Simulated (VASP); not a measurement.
# Si (Imma) in VASP: notebook

The runs below take Si through relaxation of the atoms, with PBEsol.

Program: VASP 6.6.1. These are calculated values, not measurements. Logs are shortened: lines on timing, memory, paths and dates and some standing lists are left out, and cuts for length are marked.

## (1) The cell of the first run

The structure is orthorhombic, space group Imma (No. 74). The conventional cell has a = 3.823 Å, b = 3.880 Å, c = 5.488 Å, α = 90.00°, β = 90.00°, γ = 90.00°. Within 3.1 Å of Si (site symmetry mm2) lie 4 Si at 2.36 to 2.37 Å.

## (2) Relaxation of the atoms, PBEsol (strained cell)

File INCAR:

```
  PREC = Accurate
  ENCUT = 450
  EDIFF = 1E-7
  ISMEAR = 0
  SIGMA = 0.02
  LREAL = False
  LASPH = True
  NELM = 120
  ALGO = Normal
  ISIF = 2
  LWAVE = False
  LCHARG = False
  GGA = PS
  IBRION = 2
  NSW = 60
  EDIFFG = -0.002
  GGA_COMPAT = False
  NELMIN = 4
```

File KPOINTS:

```
Automatic mesh
0
Gamma
  10 10 10
```

File POSCAR:

```
Si
1.0
   -0.0202737148      2.7236251359      2.7438988507
    2.7236251359     -0.0202737148      2.7438988507
    2.7033514210      2.7033514210      0.0000000000
Si
2
Direct
   -0.0010266430     -0.0010266430      0.0010266430
    0.2510266430      0.2510266430      0.2489733570
```

Potentials or basis: VASP PAW PBE potentials, release 64 (Si).

On the command line:

```console
cat potpaw_PBE.64/Si/POTCAR > POTCAR
mpirun -np 1 vasp_std > vasp.out
```

OUTCAR:

```text
PREC = Accurate
   ENCUT = 450
   EDIFF = 1E-7
   ISMEAR = 0
   LREAL = False
   LASPH = True
   NELM = 120
   ISIF = 2
   GGA = PS
   IBRION = 2
   NSW = 60
   EDIFFG = -0.002
   NELMIN = 4

 ion  position               nearest neighbor table
   1  0.999  0.999  0.001-   2 2.36   2 2.36   2 2.37   2 2.37
   2  0.251  0.251  0.249-   1 2.36   1 2.36   1 2.37   1 2.37

  LATTYP: Found a body centered orthorhombic cell.
 ALAT       =     3.8231162434
 B/A-ratio  =     1.0149989489
 C/A-ratio  =     1.4354252793

  Lattice vectors:

 A1 = (   0.0202737148,  -2.7236251359,  -2.7438988507)
 A2 = (  -0.0202737149,   2.7236251358,  -2.7438988507)
 A3 = (   2.7236251359,  -0.0202737148,   2.7438988507)

Analysis of symmetry for initial positions (statically):
=====================================================================
 Subroutine PRICEL returns:
 Original cell was already a primitive cell.

 Routine SETGRP: Setting up the symmetry group for a
 body centered orthorhombic supercell.

 Subroutine GETGRP returns: Found  8 space group operations
 (whereof  4 operations were pure point group operations)
 out of a pool of  8 trial point group operations.

The static configuration has the point symmetry C_2v.
 The point group associated with its full space group is D_2h.

Analysis of symmetry for dynamics (positions and initial velocities):
=====================================================================
 Subroutine PRICEL returns:
 Original cell was already a primitive cell.

 Routine SETGRP: Setting up the symmetry group for a
 body centered orthorhombic supercell.

 Subroutine GETGRP returns: Found  8 space group operations
 (whereof  4 operations were pure point group operations)
 out of a pool of  8 trial point group operations.

The dynamic configuration has the point symmetry C_2v.
 The point group associated with its full space group is D_2h.

 Subroutine INISYM returns: Found  8 space group operations
 (whereof  4 operations are pure point group operations),
 and found     1 'primitive' translations

----------------------------------------------------------------------------------------

                                     Primitive cell

  volume of cell :      40.7070

  direct lattice vectors                    reciprocal lattice vectors
    -0.020273715  2.723625136  2.743898851    -0.182222461  0.182222461  0.182222461
     2.723625136 -0.020273715  2.743898851     0.182222461 -0.182222461  0.182222461
     2.703351421  2.703351421  0.000000000     0.184955606  0.184955606 -0.182222461

  length of vectors
     3.866203022  3.866203022  3.823116243     0.315618560  0.315618560  0.318782335

  position of ions in fractional coordinates (direct lattice)
     0.998973357  0.998973357  0.001026643
     0.251026643  0.251026643  0.248973357

  ion indices of the primitive-cell ions
   primitive index   ion index
                 1           1
                 2           2

----------------------------------------------------------------------------------------

 KPOINTS: Automatic mesh

Automatic generation of k-mesh.
 Grid dimensions read from file:
 generate k-points for:   10   10   10

 Generating k-lattice:

  Cartesian coordinates                     Fractional coordinates (reciprocal lattice)
    -0.018222246  0.018222246  0.018222246     0.100000000  0.000000000  0.000000000
     0.018222246 -0.018222246  0.018222246     0.000000000  0.100000000  0.000000000
     0.018495561  0.018495561 -0.018222246     0.000000000  0.000000000  0.100000000

  Length of vectors
     0.031561856  0.031561856  0.031878234

  Shift w.r.t. Gamma in fractional coordinates (k-lattice)
     0.000000000  0.000000000  0.000000000

 Subroutine IBZKPT returns following result:
 ===========================================

 Found    171 irreducible k-points:

 Following reciprocal coordinates:
            Coordinates               Weight
  0.000000  0.000000  0.000000      1.000000
  0.100000  0.000000  0.000000      4.000000
  0.200000  0.000000  0.000000      4.000000
  0.300000  0.000000  0.000000      4.000000
  0.400000  0.000000  0.000000      4.000000
  0.500000  0.000000  0.000000      2.000000
[... 16 lines left out ...]
  0.300000  0.300000  0.000000      2.000000
  0.400000  0.300000  0.000000      4.000000
 [... further k-points ...]
   k-points           NKPTS =    171   k-points in BZ     NKDIM =    171   number of bands    NBANDS=      8
   number of dos      NEDOS =    301   number of ions     NIONS =      2
   total plane-waves  NPLWV =  21952
   dimension x,y,z NGX =    28 NGY =   28 NGZ =   28
   dimension x,y,z NGXF=    56 NGYF=   56 NGZF=   56
   ions per type =               2
   NGX,Y,Z   is equivalent  to a cutoff of  12.04, 12.04, 12.18 a.u.
   NGXF,Y,Z  is equivalent  to a cutoff of  24.08, 24.08, 24.35 a.u.
 SYSTEM =  unknown system
   PREC   = accura    normal or accurate (medium, high low for compatibility)
   ISTART =      0    job   : 0-new  1-cont  2-samecut
   ICHARG =      2    charge: 1-file 2-atom 10-const
   ISPIN  =      1    spin polarized calculation?
   LNONCOLLINEAR =      F non collinear calculations
   LSORBIT =      F    spin-orbit coupling
   LASPH  =      T    aspherical Exc in radial PAW
   ENCUT  =  450.0 eV  33.07 Ry    5.75 a.u.   6.69  6.69  6.61*2*pi/ulx,y,z
   NELM   =    120;   NELMIN=  4; NELMDL= -5     # of ELM steps
   EDIFF  = 0.1E-06   stopping-criterion for ELM
   LREAL  =      F    real-space projection
   EDIFFG = -.2E-02   stopping-criterion for IOM
   NSW    =     60    number of steps for IOM
   IBRION =      2    ionic relax: 0-MD 1-quasi-New 2-CG
   NFREE  =      1    steps in history (QN), initial steepest desc. (CG)
   ISIF   =      2    stress and relaxation
   ISYM   =      2    0-nonsym 1-usesym 2-fastsym
   POTIM  = 0.5000    time-step for ionic-motion
   TEBEG  =    0.0;   TEEND  =   0.0 temperature during run
   PSTRESS=    0.0 pullay stress
   NELECT =       8.0000    total number of electrons
   NUPDOWN=      -1.0000    fix difference up-down
   EMIN   =  10.00;   EMAX   =-10.00  energy-range for DOS
   EFERMI =   0.00;   METHOD = LEGACY
   ISMEAR =     0;   SIGMA  =   0.02  broadening in eV -4-tet -1-fermi 0-gaus
   EFERMI_NEDOS =   21; number of points for ismear=-14 and -15
   IALGO  =     38    algorithm
   IMIX   =      4    mixing-type and parameters
     AMIX     =   0.40;   BMIX     =  1.00
     AMIX_MAG =   1.60;   BMIX_MAG =  1.00
  volume/ion in A,a.u.               =      20.35       137.35
  Fermi-wavevector in a.u.,A,eV,Ry     =   0.951806  1.798653 12.325998  0.905935
  Thomas-Fermi vector in A             =   2.080311
   LORBIT       =      0    0 simple, 1 ext, 2 COOP (PROOUT), +10 PAW based schemes
   GGA     = PS    functional components
   LHFCALC =     F    Hartree Fock is set to
   AEXX    =    0.0000 exact exchange contribution
   IVDW    =     0    specifies the selected vdW correction
   LEPSILON=     F    determine dielectric tensor
   LRPA    =     F    only Hartree local field effects (RPA)
 conjugate gradient relaxation of ions
 non-spin polarized calculation
 Gauss-broadening in eV      SIGMA  =   0.02
  energy-cutoff  :      450.00
  volume of cell :       40.71
 maximum number of plane-waves:       902
   NGX = 13   NGY = 13   NGZ = 13

--------------------------------------- Ionic step        1  -------------------------------------------

 number of electron       8.0000000 magnetization

 Free energy of the ion-electron system (eV)
  ---------------------------------------------------
  ext. energy  EPLUGINS =         0.00000000
  ---------------------------------------------------
  free energy    TOTEN  =       -11.48817680 eV

  energy without entropy =      -11.48817680  energy(sigma->0) =      -11.48817680

------------------------ aborting loop because EDIFF is reached ----------------------------------------

  FORCE on cell =-STRESS in cart. coord.  units (eV):
  Direction    XX          YY          ZZ          XY          YZ          ZX
  --------------------------------------------------------------------------------------
  -------------------------------------------------------------------------------------
  Total       -0.2572732     -0.2572732     -0.4409365      0.2713967     -0.0000000     -0.0000000
  in kB      -10.1259667    -10.1259667    -17.3547333     10.6818499     -0.0000000     -0.0000000
  external PRESSURE =     -12.5355556 kB  Pullay stress =       0.0000000 kB

 VOLUME and BASIS-vectors are now :
 -----------------------------------------------------------------------------
  energy-cutoff  :      450.00
  volume of cell :       40.71
      direct lattice vectors                 reciprocal lattice vectors
    -0.020273715  2.723625136  2.743898851    -0.182222461  0.182222461  0.182222461
     2.723625136 -0.020273715  2.743898851     0.182222461 -0.182222461  0.182222461
     2.703351421  2.703351421  0.000000000     0.184955606  0.184955606 -0.182222461
[... 37 lines left out ...]
 POSITION                                       TOTAL-FORCE (eV/Angst)
 -----------------------------------------------------------------------------------
      2.70335      2.70335      5.48263        -0.000000     -0.000000     -0.002523
      1.35168      1.35168      1.37711         0.000000      0.000000      0.002523
 -----------------------------------------------------------------------------------
    total drift:                                0.000000      0.000000      0.000000

  FREE ENERGIE OF THE ION-ELECTRON SYSTEM (eV)
  ---------------------------------------------------
  free  energy   TOTEN  =       -11.4881801805 eV

  energy  without entropy=      -11.4881801805  energy(sigma->0) =      -11.48818018

--------------------------------------- Ionic step        3  -------------------------------------------

 number of electron       8.0000000 magnetization

 Free energy of the ion-electron system (eV)
  ---------------------------------------------------
  ext. energy  EPLUGINS =         0.00000000
  ---------------------------------------------------
  free energy    TOTEN  =       -11.48818042 eV

  energy without entropy =      -11.48818042  energy(sigma->0) =      -11.48818042

 E-fermi :   5.7997     XC(G=0):  -9.4906

 val. band max:        5.7120965531   @ k =   0.0000   0.0000   0.0000
 cond. band min:       6.0974582662   @ k =   0.4000   0.0000   0.4000
 fundamental gap:      0.3853617131
 Fermi energy:         5.7996898882

 k-point     1 :       0.0000    0.0000    0.0000
  band No.  band energies     occupation
      1      -6.2528      2.00000
      2       5.5746      2.00000
      3       5.5883      2.00000
      4       5.7121      2.00000
      5       8.0440      0.00000
      6       8.1182      0.00000
      7       8.2114      0.00000
      8       8.7964      0.00000

 k-point     2 :       0.1000    0.0000    0.0000
  band No.  band energies     occupation
      1      -6.1247      2.00000
      2       4.4118      2.00000
      3       5.3911      2.00000
      4       5.5178      2.00000
      5       8.1116      0.00000
      6       8.4214      0.00000
      7       8.4963      0.00000
      8       9.6737      0.00000
[... 221 lines left out ...]
 k-point    23 :       0.3000    0.3000    0.0000
  band No.  band energies     occupation
      1      -4.7321      2.00000
      2       1.1759      2.00000
      3       3.3508      2.00000
      4       3.5366      2.00000
      5       6.4410      0.00000
      6       7.9503      0.00000
      7      12.1530      0.00000
      8      12.1927      0.00000

 k-point    24 :       0.4000    0.3000    0.0000
  band No.  band energies     occupation
      1      -4.1313      2.00000
      2       0.1787      2.00000
      3       2.7391      2.00000
      4       3.3364      2.00000
      5       6.6726      0.00000
      6       7.7377      0.00000
      7      12.4451      0.00000
      8      12.6160      0.00000

 [... further k-points ...]

------------------------ aborting loop because EDIFF is reached ----------------------------------------

  FORCE on cell =-STRESS in cart. coord.  units (eV):
  Direction    XX          YY          ZZ          XY          YZ          ZX
  --------------------------------------------------------------------------------------
  -------------------------------------------------------------------------------------
  Total       -0.2569926     -0.2569926     -0.4403994      0.2784541     -0.0000000     -0.0000000
  in kB      -10.1149214    -10.1149214    -17.3335921     10.9596198     -0.0000000     -0.0000000
  external PRESSURE =     -12.5211450 kB  Pullay stress =       0.0000000 kB

 VOLUME and BASIS-vectors are now :
 -----------------------------------------------------------------------------
  energy-cutoff  :      450.00
  volume of cell :       40.71
      direct lattice vectors                 reciprocal lattice vectors
    -0.020273715  2.723625136  2.743898851    -0.182222461  0.182222461  0.182222461
     2.723625136 -0.020273715  2.743898851     0.182222461 -0.182222461  0.182222461
     2.703351421  2.703351421  0.000000000     0.184955606  0.184955606 -0.182222461

 POSITION                                       TOTAL-FORCE (eV/Angst)
 -----------------------------------------------------------------------------------
      2.70335      2.70335      5.48254         0.000000      0.000000      0.000015
      1.35168      1.35168      1.37721        -0.000000     -0.000000     -0.000015
 -----------------------------------------------------------------------------------
    total drift:                                0.000000      0.000000      0.000000

  FREE ENERGIE OF THE ION-ELECTRON SYSTEM (eV)
  ---------------------------------------------------
  free  energy   TOTEN  =       -11.4881804183 eV

  energy  without entropy=      -11.4881804183  energy(sigma->0) =      -11.48818042

 reached required accuracy - stopping structural energy minimisation
```

Wall time 98 s (1 thread of Oxide Virtual Turin-like, shared host); peak memory 0.14 GiB.

Results:

```yaml
Free_energy: -11.4882 eV
Energy_gained_by_relaxing: 0.0 meV/atom
Ionic_steps: 3
Pressure_after_relaxing: -1.3 GPa
Band_gap_on_the_k_mesh: 0.39 eV (least direct gap 2.33 eV)
```

Final structure:
```cif
data_structure
_symmetry_space_group_name_H-M 'P 1'
_symmetry_Int_Tables_number 1
_cell_length_a 3.8662
_cell_length_b 3.8662
_cell_length_c 3.8231
_cell_angle_alpha 60.368
_cell_angle_beta 60.368
_cell_angle_gamma 60.244
_cell_volume 40.71
loop_
_atom_site_label
_atom_site_type_symbol
_atom_site_fract_x
_atom_site_fract_y
_atom_site_fract_z
_atom_site_occupancy
Si1 Si 0.99904 0.99904 0.00096 1
Si2 Si 0.25096 0.25096 0.24904 1
```

Caveat: the cell differs from its parent crystal (strained cell); the PAW data sets were made with another functional, which shifts forces and pressure a little. A k mesh can miss the band edges.

## (3) Relaxation of the atoms, PBEsol (strained cell)

File INCAR:

```
SYSTEM = Si
  ALGO = Normal
  EDIFF = 1E-7
  EDIFFG = -0.002
  ENCUT = 450
  GGA = PS
  GGA_COMPAT = .False.
  IBRION = 2
  ISIF = 2
  ISMEAR = 0
  LASPH = .True.
  LCHARG = .False.
  LREAL = .False.
  LWAVE = .False.
  NELM = 120
  NELMIN = 4
  NSW = 60
  PREC = Accurate
  SIGMA = 0.02
```

File KPOINTS:

```
k-points
0
Gamma
  10 10 10
  0 0 0
```

File POSCAR:

```
Si
1.0
   -0.0205219004      2.7233769502      2.7438988507
    2.7233769502     -0.0205219004      2.7438988507
    2.7028550498      2.7028550498      0.0000000000
Si
2
Direct
   -0.0009548733     -0.0009548733      0.0009548733
    0.2509548733      0.2509548733      0.2490451267
```

Potentials or basis: VASP PAW PBE potentials, release 64 (Si).

On the command line:

```console
cat potpaw_PBE.64/Si/POTCAR > POTCAR
mpirun -np 1 vasp_std > vasp.out
```

Wall time 86 s (1 thread of Oxide Virtual Turin-like, shared host); peak memory 0.14 GiB.

It converged, with:

* Free energy: -11.4882 eV
* Energy gained by relaxing: 0.0 meV/atom
* Ionic steps: 2
* Pressure after relaxing: -1.2 GPa
* Band gap on the k mesh: 0.38 eV (least direct gap 2.33 eV)

Stress tensor (GPa, compression positive):
```
-0.99  1.11  0.00
 1.11 -0.99  0.00
 0.00  0.00 -1.72
```

Final structure:
```
Si
1.0
    -0.02052    2.72338    2.74390
     2.72338   -0.02052    2.74390
     2.70286    2.70286    0.00000
Si
2
Direct
  0.99903 0.99903 0.00097
  0.25097 0.25097 0.24903
```

Levels at points of the mesh, in eV from the valence-band top:
```
           k point  band 2  band 3  band 4  band 5  band 6  band 7
(0.00, 0.00, 0.00)   -0.14   -0.13    0.00    2.33    2.40    2.50
(0.50, 0.00, 0.00)   -7.04   -1.30   -1.17    1.39    3.17    3.29
(0.50, 0.50, 0.00)   -7.87   -2.98   -2.78    0.46    0.68    9.80
(0.00, 0.00, 0.50)   -7.01   -1.33   -1.31    1.24    3.15    3.16
(0.50, 0.00, 0.50)   -7.85   -2.94   -2.94    0.51    0.51    9.81
```

Caveat: the cell differs from its parent crystal (strained cell); the PAW data sets were made with another functional, which shifts forces and pressure a little. A k mesh can miss the band edges.
